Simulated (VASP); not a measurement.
Wanted: the native input for a VASP 6.6.1 run.

```yaml
Task: single point
Functional: PBE
Potentials_or_basis: VASP PAW PBE potentials, release 64 (Cs_sv, Rb_sv, Tb)
Cutoff: 690 eV
k_mesh: 4 × 4 × 4
Occupations: gaussian, width 0.1 eV
Spin: no spin polarisation
Dipole_correction: no
Second_try: not_converged
Further_INCAR_settings: ALGO = All; EDIFF = 1e-06; NBANDS = 36
```

The structure of CsRb3Tb lies in POSCAR:

```
CsRb3Tb
1.0
    5.9078381600      0.0000000000      0.0000000000
    0.0000000000      5.9078381600      0.0000000000
    0.0000000000      0.0000000000      5.9078381600
Cs Rb Tb
1 3 1
Direct
    0.5000000000      0.5000000000      0.5000000000
    0.5000000000      0.0000000000      0.0000000000
    0.0000000000      0.5000000000      0.0000000000
    0.0000000000      0.0000000000      0.5000000000
    0.0000000000      0.0000000000      0.0000000000
```

The cell was generated, and may not be a known phase.

One way to write it, as run:

INCAR

```
SYSTEM = CsRb3Tb
ALGO = All
EDIFF = 1E-6
ENCUT = 690
GGA = PE
GGA_COMPAT = .FALSE.
ISEARCH = 1
ISIF = 2
ISMEAR = 0
KPAR = 4
LASPH = .TRUE.
LCHARG = .FALSE.
LMAXMIX = 6
LREAL = .FALSE.
LWAVE = .FALSE.
NBANDS = 36
NELM = 300
PREC = Accurate
SIGMA = 0.1
```

KPOINTS

```
k-points
0
G
  4 4 4
  0 0 0
```

Potentials or basis: VASP PAW PBE potentials, release 64 (Cs_sv, Rb_sv, Tb).

Launch:

```bash
$ cat potpaw_PBE.64/Cs_sv/POTCAR potpaw_PBE.64/Rb_sv/POTCAR potpaw_PBE.64/Tb/POTCAR > POTCAR
$ mpirun -np 4 vasp_std > vasp.out
```

It gave:

The pressure is 6.5 GPa and the band gap on the k mesh is zero (an odd number of electrons rules out a gap without spin polarisation).

Caveat: the cell stands under pressure; spin-orbit coupling is left out, which moves the levels of the heavy elements; semilocal functionals describe open f shells poorly, which spoils levels, moments and volumes.

Run time: 7.8 min on 4 MPI ranks on Intel(R) Xeon(R) Platinum 8375C CPU @ 2.90GHz (Ice Lake), on a shared host, peak memory 0.56 GiB a rank.
